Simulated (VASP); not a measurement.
Wanted: the native input for a VASP 6.6.1 run.

| Item | Value |
| --- | --- |
| Task | relaxation of cell and atoms |
| Functional | PBE |
| Potentials or basis | VASP PAW PBE potentials, release 64 (Cr_pv, Sb, C) |
| Cutoff | 600 eV |
| k mesh | 4 × 4 × 4 |
| Occupations | gaussian, width 0.1 eV |
| Spin | no spin polarisation |
| Dipole correction | no |
| Further INCAR settings | ALGO = Normal; EDIFF = 1e-06; IBRION = 2; EDIFFG = -0.04; NSW = 90; ISIF = 3 |

The structure of CrSbC3 lies in POSCAR:

```
CrSbC3
1.0
    3.7535285551      0.0000000000      0.0000000000
    0.0000000000      3.7535285551      0.0000000000
    0.0000000000      0.0000000000      3.8005652538
Cr Sb C
1 1 3
Direct
    0.5000000000      0.5000000000      0.5150000000
    0.0000000000      0.0000000000      0.0000000000
    0.5000000000      0.5000000000      0.9750000000
    0.0000000000      0.5000000000      0.4850000000
    0.5000000000      0.0000000000      0.4850000000
```

One way to write it, as run:

INCAR

```
PREC = Accurate
ENCUT = 600
EDIFF = 1E-6
ISMEAR = 0
SIGMA = 0.1
LREAL = False
LASPH = True
NELM = 100
ALGO = Normal
ISIF = 3
LWAVE = False
LCHARG = False
GGA = PE
IBRION = 2
NSW = 90
EDIFFG = -0.04
```

KPOINTS

```
Automatic mesh
0
Gamma
  4 4 4
```

Potentials or basis: VASP PAW PBE potentials, release 64 (Cr_pv, Sb, C).

The run is started by

```sh
$ cat potpaw_PBE.64/Cr_pv/POTCAR potpaw_PBE.64/Sb/POTCAR potpaw_PBE.64/C/POTCAR > POTCAR
$ mpirun -np 1 vasp_std > vasp.out
```

Results of the run:

```yaml
Relaxed_volume: 11.97 Å³/atom
Relaxed_cell: a = 3.891 Å, b = 3.891 Å, c = 3.953 Å, α = 90.00°, β = 90.00°, γ = 90.00°
Space_group_after_relaxing_to_0.1_Å: P4mm (No. 99)
Energy_gained_by_relaxing: 103.9 meV/atom
Ionic_steps: 9
Pressure_after_relaxing: -0.2 GPa
Largest_force_after_relaxing: 0.032 eV/Å
Band_gap_on_the_k_mesh: zero (an odd number of electrons rules out a gap without spin polarisation)
```

Caveat: the k points lie up to 0.40 Å⁻¹ apart in the final cell, too coarse for converged energies and pressures of a metal; spin-orbit coupling is left out, which moves the levels of the heavy elements; the run has no spin polarisation.

Wall time 2 min on 1 thread of Intel(R) Xeon(R) Platinum 8559C (Emerald Rapids), on a shared host, peak memory 0.18 GiB.
